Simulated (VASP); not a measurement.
Write the native input for VASP 6.6.1 that does the following.

```yaml
Task: single point
Functional: PBE
Potentials_or_basis: VASP PAW PBE potentials, release 64 (Nb_sv, P)
Cutoff: 400 eV
k_mesh: 1 × 1 × 1, shifted
Occupations: fermi-dirac, width 0.05 eV
Spin: no spin polarisation
Dipole_correction: no
Further_INCAR_settings: ALGO = Normal; EDIFF = 1e-06; NBANDS = 116; ISYM = 0
```

The structure of NbP lies in POSCAR:

```
NbP
1.0
    7.0993410000      0.0072470000      0.0970110000
    0.0072470000      7.2553080000      0.1316980000
    0.0970110000      0.1316980000      7.1123290000
Nb P
11 11
Direct
    0.0894330196      0.6764837498      0.3844926826
    0.4618772040      0.1321385916      0.6457166763
    0.0891500947      0.7837643772      0.8472867691
    0.4896044785      0.6807948708      0.1271724996
    0.4513918768      0.5422162265      0.5811784340
    0.8439639737      0.3015211173      0.4799026427
    0.7558968573      0.8603772544      0.5504870101
    0.6132855380      0.0895463458      0.1187277026
    0.8312818184      0.4786766768      0.0674040470
   -0.0019466929      0.0940063856      0.1582395018
    0.1231302080      0.3035295553      0.8045168861
    0.5704099015      0.3841861260      0.2917854926
    0.3051547188      0.0676699170      0.9782415356
    0.8746452848      0.5731163460      0.7039046576
    0.0908947560      0.0035078036      0.5217625954
    0.4070725775      0.8484834189      0.4079743658
    0.8298379609      0.8198891113      0.1765944508
    0.2065095198      0.3209910911      0.4519825250
    0.4615710286      0.7990889946      0.7947745542
    0.5232757292      0.4000027244      0.8960565434
    0.8340923577      0.0640871117      0.8279214477
    0.1884662962      0.5083799506      0.0937756217
```

One way to write it, as run:

INCAR

```
SYSTEM = NbP
  PREC = Accurate
  ENCUT = 400
  EDIFF = 1E-6
  ISMEAR = -1
  SIGMA = 0.05
  LREAL = .False.
  LASPH = .True.
  NELM = 120
  ALGO = Normal
  ISIF = 2
  LWAVE = .False.
  LCHARG = .False.
  GGA = PE
  ISYM = 0
  NBANDS = 116
  GGA_COMPAT = .False.
```

KPOINTS

```
Automatic mesh
0
Gamma
  1 1 1
  0.25 0.25 0.25
```

Potentials or basis: VASP PAW PBE potentials, release 64 (Nb_sv, P).

The run is started by

```bash
$ cat potpaw_PBE.64/Nb_sv/POTCAR potpaw_PBE.64/P/POTCAR > POTCAR
$ mpirun -np 1 vasp_std > vasp.out
```

Results of the run:

```yaml
Pressure: -2.9 GPa
Largest_force: 2.823 eV/Å
```

Caveat: the k points lie up to 0.89 Å⁻¹ apart, too coarse for converged energies, forces and pressures; the atoms stand as in a frame of molecular dynamics.

Run time: 87 s on 1 thread of Intel Xeon 8481C, with other jobs on the host, peak memory 0.31 GiB.
